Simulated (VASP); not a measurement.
A run of VASP 6.6.1 is set up as follows.

Contents of INCAR:

```
  PREC = Accurate
  ENCUT = 600
  EDIFF = 1E-8
  ISMEAR = -1
  SIGMA = 0.05
  LREAL = F
  LASPH = T
  NELM = 60
  ALGO = Normal
  ISIF = 3
  LWAVE = F
  LCHARG = F
  IBRION = 6
  NFREE = 2
  POTIM = 0.015
  NSW = 1
```

The input KPOINTS:

```
regular mesh
0
Gamma
  6 6 6
```

The input POSCAR:

```
GaAs
1.0
    0.0000000000      2.8268500000      2.8268500000
    2.8268500000      0.0000000000      2.8268500000
    2.8268500000      2.8268500000      0.0000000000
As Ga
1 1
Direct
    0.7500000000      0.7500000000      0.7500000000
    0.0000000000      0.0000000000      0.0000000000
```

Potentials or basis: VASP PAW LDA potentials, release 64 (As, Ga_d).

The run is started by

```sh
$ cat potpaw_LDA.64/As/POTCAR potpaw_LDA.64/Ga_d/POTCAR > POTCAR
$ mpirun -np 1 vasp_std > vasp.out
```

Task: Predict the elastic constants C11, C12, C44.

Result: 108, 45, 56 GPa.

Task: What does it give for the Voigt bulk modulus?

Result: 66 GPa.

Task: Predict the highest phonon frequency at Γ, LO-TO splitting left out.

Result: 262 cm⁻¹.

Phonon frequencies in cm⁻¹ (negative: imaginary):
```
              q point        frequencies
(0.000, 0.000, 0.000)  0 0 0 262 262 262
```

On the elastic constants: the cell is under a tension of 1.6 GPa (a pressure of −1.6 GPa), the mean of the first three numbers on OUTCAR's first "in kB" line. VASP's IBRION = 6 tables leave the pressure out of the nine constants of the upper-left block (C11, C12, …, C33). This is a convention, and it matters only for a stressed cell: the moduli and the test of stability need the slopes of stress against strain, which include it. So 1.6 GPa was taken from those nine, and the others, such as C44, are unchanged. That makes C11 108 GPa in place of 110, and the Voigt bulk modulus 66 GPa in place of 67.

Caveat: the cell is under stress, which shifts elastic constants.

Run time: the LDA elastic-constant run behind this (2 atoms in its input) needed 2.3 min of wall time on one MPI rank of Intel Xeon 6975P-C (Granite Rapids). The host was shared with other jobs, which can slow a run.
